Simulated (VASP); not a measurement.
# PtS2 in VASP: single point with PBEsol+D3(BJ)

Aim: the single point of PtS2 with PBEsol+D3(BJ).

All numbers are computed with VASP 6.6.1; they aren't measurements. Logs are shortened: lines on timing, memory, paths and dates and some standing lists are left out, and cuts for length are marked.

### Step 1. The cell of the first run

The cell holds a slab with vacuum, 3 atoms: a = 3.480 Å, b = 3.480 Å, c = 24.300 Å, α = 90.00°, β = 90.00°, γ = 120.00°.

### Step 2. Single point, PBEsol+D3(BJ)

Input file INCAR:

```
ALGO = Normal
DIPOL = 0.5 0.5 0.630
EDIFF = 1E-6
ENCUT = 400
GGA = PS
GGA_COMPAT = False
IDIPOL = 3
ISIF = 2
ISMEAR = 0
IVDW = 12
LASPH = True
LCHARG = False
LDIPOL = True
LREAL = False
LWAVE = False
NBANDS = 18
NELM = 120
NELMDL = -8
PREC = Accurate
SIGMA = 0.04
```

Input file KPOINTS:

```
k-points
0
Gamma
  12 12 1
```

Input file POSCAR:

```
PtS2
1.0
    3.4798004425      0.0000000000      0.0000000000
   -1.7399002213      3.0135955833      0.0000000000
    0.0000000000      0.0000000000     24.3000000000
S Pt
2 1
Direct
    0.3333333333      0.6666666667      0.5785051684
    0.6666666667      0.3333333333      0.6809434992
    0.0000000000      0.0000000000      0.6292462833
```

Potentials or basis: VASP PAW PBE potentials, release 64 (S, Pt).

Launch:

```console
$ cat potpaw_PBE.64/S/POTCAR potpaw_PBE.64/Pt/POTCAR > POTCAR
$ mpirun -np 1 vasp_std > vasp.out
```

OUTCAR:

```text
EDIFF = 1E-6
   ENCUT = 400
   GGA = PS
   ISIF = 2
   ISMEAR = 0
   IVDW = 12
   LASPH = True
   LREAL = False
   NELM = 120
   NELMDL = -8
   PREC = Accurate
 IVDW          = 12

 ion  position               nearest neighbor table
   1  0.333  0.667  0.579-   3 2.36   3 2.36   3 2.36
   2  0.667  0.333  0.681-   3 2.37   3 2.37   3 2.37
   3  0.000  0.000  0.629-   1 2.36   1 2.36   1 2.36   2 2.37   2 2.37   2 2.37

  LATTYP: Found a hexagonal cell.
 ALAT       =     3.4798004425
 C/A-ratio  =     6.9831590637

  Lattice vectors:

 A1 = (   3.4798004425,   0.0000000000,   0.0000000000)
 A2 = (  -1.7399002213,   3.0135955833,   0.0000000000)
 A3 = (   0.0000000000,   0.0000000000,  24.3000000000)

Analysis of symmetry for initial positions (statically):
=====================================================================
 Subroutine PRICEL returns:
 Original cell was already a primitive cell.

 Routine SETGRP: Setting up the symmetry group for a
 hexagonal supercell.

 Subroutine GETGRP returns: Found  6 space group operations
 (whereof  6 operations were pure point group operations)
 out of a pool of 24 trial point group operations.

The static configuration has the point symmetry C_3v.

Analysis of symmetry for dynamics (positions and initial velocities):
=====================================================================
 Subroutine PRICEL returns:
 Original cell was already a primitive cell.

 Routine SETGRP: Setting up the symmetry group for a
 hexagonal supercell.

 Subroutine GETGRP returns: Found  6 space group operations
 (whereof  6 operations were pure point group operations)
 out of a pool of 24 trial point group operations.

The dynamic configuration has the point symmetry C_3v.

 Subroutine INISYM returns: Found  6 space group operations
 (whereof  6 operations are pure point group operations),
 and found     1 'primitive' translations

----------------------------------------------------------------------------------------

                                     Primitive cell

  volume of cell :     254.8271

  direct lattice vectors                    reciprocal lattice vectors
     3.479800443  0.000000000  0.000000000     0.287372801  0.165914764  0.000000000
    -1.739900221  3.013595583  0.000000000     0.000000000  0.331829528  0.000000000
     0.000000000  0.000000000 24.300000000     0.000000000  0.000000000  0.041152263

  length of vectors
     3.479800443  3.479800443 24.300000000     0.331829528  0.331829528  0.041152263

  position of ions in fractional coordinates (direct lattice)
     0.333333333  0.666666667  0.578505168
     0.666666667  0.333333333  0.680943499
     0.000000000  0.000000000  0.629246283

  ion indices of the primitive-cell ions
   primitive index   ion index
                 1           1
                 2           2
                 3           3

----------------------------------------------------------------------------------------

 KPOINTS: k-points

Automatic generation of k-mesh.
 Grid dimensions read from file:
 generate k-points for:   12   12    1

 Generating k-lattice:

  Cartesian coordinates                     Fractional coordinates (reciprocal lattice)
     0.023947733  0.013826230  0.000000000     0.083333333  0.000000000  0.000000000
     0.000000000  0.027652461  0.000000000     0.000000000  0.083333333  0.000000000
     0.000000000  0.000000000  0.041152263     0.000000000  0.000000000  1.000000000

  Length of vectors
     0.027652461  0.027652461  0.041152263

  Shift w.r.t. Gamma in fractional coordinates (k-lattice)
     0.000000000  0.000000000  0.000000000

 Subroutine IBZKPT returns following result:
 ===========================================

 Found     19 irreducible k-points:

 Following reciprocal coordinates:
            Coordinates               Weight
  0.000000  0.000000  0.000000      1.000000
  0.083333  0.000000  0.000000      6.000000
  0.166667 -0.000000  0.000000      6.000000
  0.250000 -0.000000  0.000000      6.000000
  0.333333  0.000000  0.000000      6.000000
  0.416667 -0.000000  0.000000      6.000000
[... 11 lines left out ...]
  0.333333  0.250000  0.000000     12.000000
  0.333333  0.333333  0.000000      2.000000
   k-points           NKPTS =     19   k-points in BZ     NKDIM =     19   number of bands    NBANDS=     18
   number of dos      NEDOS =    301   number of ions     NIONS =      3
   total plane-waves  NPLWV =  92160
   dimension x,y,z NGX =    24 NGY =   24 NGZ =  160
   dimension x,y,z NGXF=    48 NGYF=   48 NGZF=  320
   ions per type =               2   1
   NGX,Y,Z   is equivalent  to a cutoff of  11.47, 11.47, 10.95 a.u.
   NGXF,Y,Z  is equivalent  to a cutoff of  22.93, 22.93, 21.89 a.u.
 SYSTEM =  unknown system
   PREC   = accura    normal or accurate (medium, high low for compatibility)
   ISTART =      0    job   : 0-new  1-cont  2-samecut
   ICHARG =      2    charge: 1-file 2-atom 10-const
   ISPIN  =      1    spin polarized calculation?
   LNONCOLLINEAR =      F non collinear calculations
   LSORBIT =      F    spin-orbit coupling
   LASPH  =      T    aspherical Exc in radial PAW
   ENCUT  =  400.0 eV  29.40 Ry    5.42 a.u.   5.67  5.67 39.63*2*pi/ulx,y,z
   NELM   =    120;   NELMIN=  2; NELMDL= -8     # of ELM steps
   EDIFF  = 0.1E-05   stopping-criterion for ELM
   LREAL  =      F    real-space projection
[... 7 lines left out ...]
   TEBEG  =    0.0;   TEEND  =   0.0 temperature during run
   PSTRESS=    0.0 pullay stress
   NELECT =      22.0000    total number of electrons
   NUPDOWN=      -1.0000    fix difference up-down
   EMIN   =  10.00;   EMAX   =-10.00  energy-range for DOS
   EFERMI =   0.00;   METHOD = LEGACY
   ISMEAR =     0;   SIGMA  =   0.04  broadening in eV -4-tet -1-fermi 0-gaus
   EFERMI_NEDOS =   21; number of points for ismear=-14 and -15
   IALGO  =     38    algorithm
   IMIX   =      4    mixing-type and parameters
     AMIX     =   0.40;   BMIX     =  1.00
     AMIX_MAG =   1.60;   BMIX_MAG =  1.00
  volume/ion in A,a.u.               =      84.94       573.22
  Fermi-wavevector in a.u.,A,eV,Ry     =   0.723548  1.367307  7.122940  0.523521
  Thomas-Fermi vector in A             =   1.813792
   LORBIT       =      0    0 simple, 1 ext, 2 COOP (PROOUT), +10 PAW based schemes
   GGA     = PS    functional components
   LHFCALC =     F    Hartree Fock is set to
   AEXX    =    0.0000 exact exchange contribution
   IVDW    =    12    specifies the selected vdW correction
   LEPSILON=     F    determine dielectric tensor
   LRPA    =     F    only Hartree local field effects (RPA)
 non-spin polarized calculation
 Gauss-broadening in eV      SIGMA  =   0.04
  energy-cutoff  :      400.00
  volume of cell :      254.83
 maximum number of plane-waves:      4663
 NGX is ok and might be reduce to    24
   NGX = 11   NGY = 11   NGZ = 79

 dipolmoment           0.000000      0.000000     -0.000407 electrons x Angstroem

 number of electron      22.0000007 magnetization

 dipolmoment           0.000000      0.000000      0.000116 electrons x Angstroem

 Free energy of the ion-electron system (eV)
  ---------------------------------------------------
  ext. energy  EPLUGINS =         0.00000000
  ---------------------------------------------------
  free energy    TOTEN  =       -16.91949968 eV

  energy without entropy =      -16.91949968  energy(sigma->0) =      -16.91949968

 E-fermi :  -3.4764     XC(G=0):  -2.8272

 val. band max:       -3.7085217473   @ k =   0.0833   0.0833   0.0000
 cond. band min:      -1.8475184925   @ k =   0.2500  -0.0000   0.0000
 fundamental gap:      1.8610032548
 Fermi energy:        -3.4763709119

 k-point     1 :       0.0000    0.0000    0.0000
  band No.  band energies     occupation
      1     -18.0496      2.00000
      2     -15.6970      2.00000
      3      -9.5071      2.00000
      4      -9.5071      2.00000
      5      -9.2995      2.00000
      6      -6.7732      2.00000
[... 10 lines left out ...]
     17       2.6062      0.00000
     18       3.3310      0.00000

 k-point     2 :       0.0833    0.0000    0.0000
  band No.  band energies     occupation
      1     -17.9546      2.00000
      2     -15.7154      2.00000
      3      -9.5099      2.00000
      4      -9.4500      2.00000
      5      -9.2117      2.00000
      6      -6.9136      2.00000
[... 10 lines left out ...]
     17       2.8450      0.00000
     18       3.4646      0.00000

 k-point     3 :       0.1667   -0.0000    0.0000
  band No.  band energies     occupation
      1     -17.6808      2.00000
      2     -15.7661      2.00000
      3      -9.4938      2.00000
      4      -9.2991      2.00000
      5      -8.9588      2.00000
      6      -7.3761      2.00000
[... 10 lines left out ...]
     17       3.3197      0.00000
     18       3.6588      0.00000

 k-point     4 :       0.2500   -0.0000    0.0000
  band No.  band energies     occupation
      1     -17.2664      2.00000
      2     -15.8340      2.00000
      3      -9.4446      2.00000
      4      -9.1200      2.00000
      5      -8.6273      2.00000
      6      -8.0402      2.00000
[... 270 lines left out ...]
      4      -9.1554      2.00000
      5      -8.4667      2.00000
      6      -7.6674      2.00000
[... 10 lines left out ...]
     17       5.7012      0.00000
     18       5.8126      0.00000

 k-point    18 :       0.3333    0.2500    0.0000
  band No.  band energies     occupation
      1     -16.0490      2.00000
      2     -15.9219      2.00000
      3      -9.7271      2.00000
      4      -9.1779      2.00000
      5      -8.6409      2.00000
      6      -7.4532      2.00000
[... 10 lines left out ...]
     17       5.8501      0.00000
     18       6.2703      0.00000

 k-point    19 :       0.3333    0.3333    0.0000
  band No.  band energies     occupation
      1     -15.9804      2.00000
      2     -15.9116      2.00000
      3      -9.3316      2.00000
      4      -9.2203      2.00000
      5      -9.1833      2.00000
      6      -7.3487      2.00000
[... 10 lines left out ...]
     17       5.8189      0.00000
     18       6.0330      0.00000

------------------------ aborting loop because EDIFF is reached ----------------------------------------

 vacuum level on the upper side and lower side of the slab       (xc-potential included)        -0.171        -0.173

 Edisp (eV)   -0.62889

 E8    (eV) :    -0.4083

  FORCE on cell =-STRESS in cart. coord.  units (eV):
  Direction    XX          YY          ZZ          XY          YZ          ZX
  --------------------------------------------------------------------------------------
  -------------------------------------------------------------------------------------
  Total       0.62744     0.62744     0.04758    -0.00000    -0.00000    -0.00000
  in kB       3.94492     3.94492     0.29916    -0.00000    -0.00000    -0.00000
  external pressure =        2.73 kB  Pullay stress =        0.00 kB

 VOLUME and BASIS-vectors are now :
 -----------------------------------------------------------------------------
  energy-cutoff  :      400.00
  volume of cell :      254.83
      direct lattice vectors                 reciprocal lattice vectors
     3.479800443  0.000000000  0.000000000     0.287372801  0.165914764  0.000000000
    -1.739900221  3.013595583  0.000000000     0.000000000  0.331829528  0.000000000
     0.000000000  0.000000000 24.300000000     0.000000000  0.000000000  0.041152263

 POSITION                                       TOTAL-FORCE (eV/Angst)
 -----------------------------------------------------------------------------------
     -0.00000      2.00906     14.05768         0.000000      0.000000     -0.128964
      1.73990      1.00453     16.54693        -0.000000      0.000000     -0.093287
      0.00000      0.00000     15.29068         0.000000     -0.000000      0.222251
 -----------------------------------------------------------------------------------
    total drift:                                0.000000     -0.000000      0.000222

  FREE ENERGIE OF THE ION-ELECTRON SYSTEM (eV)
  ---------------------------------------------------
  free  energy   TOTEN  =       -17.5483856150 eV

  energy  without entropy=      -17.5483856150  energy(sigma->0) =      -17.54838562

 vacuum level on the upper side and lower side of the slab         2.469         2.466
```

Wall time 95 s (1 thread of Intel Xeon 8481C, shared host); peak memory 0.3 GiB.

What came out:

| Property | Result |
| --- | --- |
| Free energy | -17.5484 eV |
| Largest force | 0.222 eV/Å |
| Band gap on the k mesh | 1.86 eV (least direct gap 2.03 eV) |
| Dispersion energy per atom | -0.210 eV |

Forces in eV/Å, atoms in the order of the input:
```
S    0.000  0.000 -0.129
S    0.000  0.000 -0.093
Pt   0.000  0.000  0.222
```

Levels at points of the mesh, in eV from the valence-band top:
| k point | band 7 | band 8 | band 9 | band 10 | band 11 | band 12 | band 13 | band 14 | band 15 | band 16 |
| --- | --- | --- | --- | --- | --- | --- | --- | --- | --- | --- |
| (0.00, 0.00, 0.00) | -3.06 | -0.92 | -0.80 | -0.19 | -0.19 | 3.39 | 3.39 | 5.52 | 5.73 | 6.21 |
| (0.50, 0.00, 0.00) | -2.23 | -2.22 | -2.00 | -1.73 | -1.56 | 3.07 | 3.14 | 5.54 | 6.63 | 8.41 |

Caveat: the PAW data sets were made with another functional, which shifts forces and pressure a little; spin-orbit coupling is left out, which moves the levels of the heavy elements.
